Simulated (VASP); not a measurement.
Here is a VASP 6.6.1 calculation.

The input INCAR:

```
SYSTEM = Cl
PREC     = Accurate       ! precision mode
ENCUT    = 520            ! plane-wave cutoff, eV
EDIFF    = 1E-7           ! SCF threshold, eV
ISMEAR   = -1             ! smearing method
SIGMA    = 0.02           ! smearing width, eV
LREAL    = Auto         
LASPH    = .True.         ! aspherical terms in the spheres
NELM     = 100            ! most SCF steps
ALGO     = Normal         ! electronic algorithm
ISIF     = 2              ! what is computed and relaxed
LWAVE    = .False.        ! write WAVECAR
LCHARG   = .False.        ! write CHGCAR
GGA      = PE             ! functional
IVDW     = 12             ! dispersion correction
NBANDS   = 70             ! bands
```

Contents of KPOINTS:

```
Automatic mesh
0
Gamma
  1 1 1
  0 0 0
```

The input POSCAR:

```
Cl
1.0
    7.8297350000      0.0000000000      0.0000000000
    0.0000000000      7.8297350000      0.0000000000
    0.0000000000      0.0000000000      7.8297350000
Cl
16
Direct
    0.3396538963      0.6394086134      0.3593735931
    0.3015555443      0.5784997832     -0.0268846902
    0.0893899985      1.0541097496      0.8728903341
    0.2585144963      1.1511117554      0.6329460703
    0.6126005542     -0.0543696562      0.5456378792
    0.6332781378     -0.0808328762      0.2936625569
    0.9409002987      0.5249730674      0.2679528745
    0.9485250778      0.5533776047      0.6277223942
    0.9511433018      0.5742978530      1.0041336009
    0.6012464023      0.5685249884      0.9821788349
    0.3437153365      0.1980271363      0.3889659101
    0.1601203617      0.0812543464      0.1349215523
    0.3231271556      0.5937876569      0.6155763892
    0.6954130631      0.5514362874      0.5957034306
    0.6152187782     -0.0574221222      0.9379500072
    0.6668935794      0.1909132301      0.9556772994
```

Potentials or basis: VASP PAW PBE potentials, release 64 (Cl).

Launch:

```bash
$ cat potpaw_PBE.64/Cl/POTCAR > POTCAR
$ mpirun -np 1 vasp_gam > vasp.out
```

(1) Estimate the largest force.

(2) Estimate the dispersion energy per atom.

Results:

(1) 1.402 eV/Å.

(2) -0.144 eV.

Caveat: the k points lie up to 0.80 Å⁻¹ apart, too coarse for converged energies, forces and pressures; the atoms stand as in a frame of molecular dynamics.

Time and hardware: the PBE+D3(BJ) single point behind this (16 atoms in its input) took 91 s on one MPI rank of Intel Xeon Platinum 8488C (Sapphire Rapids). The host was shared with other jobs.
